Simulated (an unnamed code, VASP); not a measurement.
**As: VASP beside the unnamed code**

```
As
1.0
     6.18497    0.00000    0.00000
    -3.09249    5.35634    0.00000
     0.00000    0.00000   19.60000
As
6
Cartesian
  2.0617 3.5709 10.8096
  -1.0218 5.3652 10.7907
  5.1615 1.7608 10.7772
  1.0226 1.7743 12.1949
  4.1449 3.5609 12.1656
  1.0282 5.3619 12.2048
```

Alike in both runs: task single point; functional PBE; dispersion D3(BJ); k mesh 6 × 6 × 1; occupations gaussian, width 0.04 eV; no spin polarisation.

```csv
,VASP,unnamed code
version,VASP 6.6.1,unnamed code
potentials or method,"VASP PAW PBE potentials, release 64 (As)","scalar-relativistic, plane waves, PAW"
plane-wave cutoff (eV),400,420
valence electrons in the cell,30,90
```

The unnamed code gave:

```
gap on the k mesh at the Fermi level (eV) : 1.54
least direct gap on the mesh (eV)         : 1.87
rms of the force components (eV/Å)        : 0.037
```

Problem. Estimate VASP's values.

Solution. gap on the k mesh at the Fermi level (eV): 1.54; least direct gap on the mesh (eV): 1.89; rms of the force components (eV/Å): 0.076.

Atom by atom the forces differ by 0.051 eV/Å (rms over components). VASP's potentials hold 30 valence electrons a cell and the unnamed code's 90, so a difference there can come from the potentials and not from the codes.

How long it took:

|  | VASP | unnamed code |
| --- | --- | --- |
| wall time | not given | 10 s |
| run on | 1 core | 4 threads |
| processor | Intel Xeon 8259CL | Intel Xeon 6975P-C (Granite Rapids) |
| launch command | `mpirun -np 1 vasp_std > vasp.out` | `dft run input.yaml --threads 4 --pin off --max-ram 10240MiB --backend cpu --events-out ev --progress --plain --runs-dir out` |

Each run was timed once on a shared host, so it is rough. A run may also have computed things that aren't shown. The unnamed code was a development build.
